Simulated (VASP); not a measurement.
The system is LiH.

```
Li H
1.0
     2.78155    0.00000    0.00000
    -1.39077    2.40889    0.00000
     0.00000    0.00000    4.87296
Li H
2 2
Cartesian
  0.0000 0.0000 0.0000
  0.0000 0.0000 2.4365
  0.0000 1.6059 1.2182
  1.3908 0.8030 3.6547
```

Program: VASP 6.6.1. Alike in all runs: task single point; potentials or basis VASP PAW PBE potentials, release 64 (Li_sv, H); no spin polarisation; cell as given; k mesh 6 × 6 × 2; cutoff (eV) 520; smearing gaussian 0.01 eV.

Q: Order these runs on this cell by their band gap on the k mesh, lowest first.
A. level PBE-based screened hybrid with 75 % exact exchange; share of exact exchange 0.75; screening parameter 0.3 1/Å
B. level HSE06; share of exact exchange 0.25; screening parameter 0.2079 1/Å
C. level PBE-based global hybrid with 5 % exact exchange; share of exact exchange 0.05

A: C (4.71 eV), B (5.39 eV), A (6.92 eV).

Caveats: all runs use coarse meshes.

A k mesh can miss the band edges.

Timing: 3 timed runs behind this (inputs of 4 atoms) took 53 s to 2.1 min of wall time each, on one MPI rank of Intel Xeon Platinum 8259CL (Skylake/Cascade Lake). For example: HSE06 single point, 68 s. Launch command: `mpirun -np 1 vasp_std > vasp.out`. The hosts were shared with other jobs.
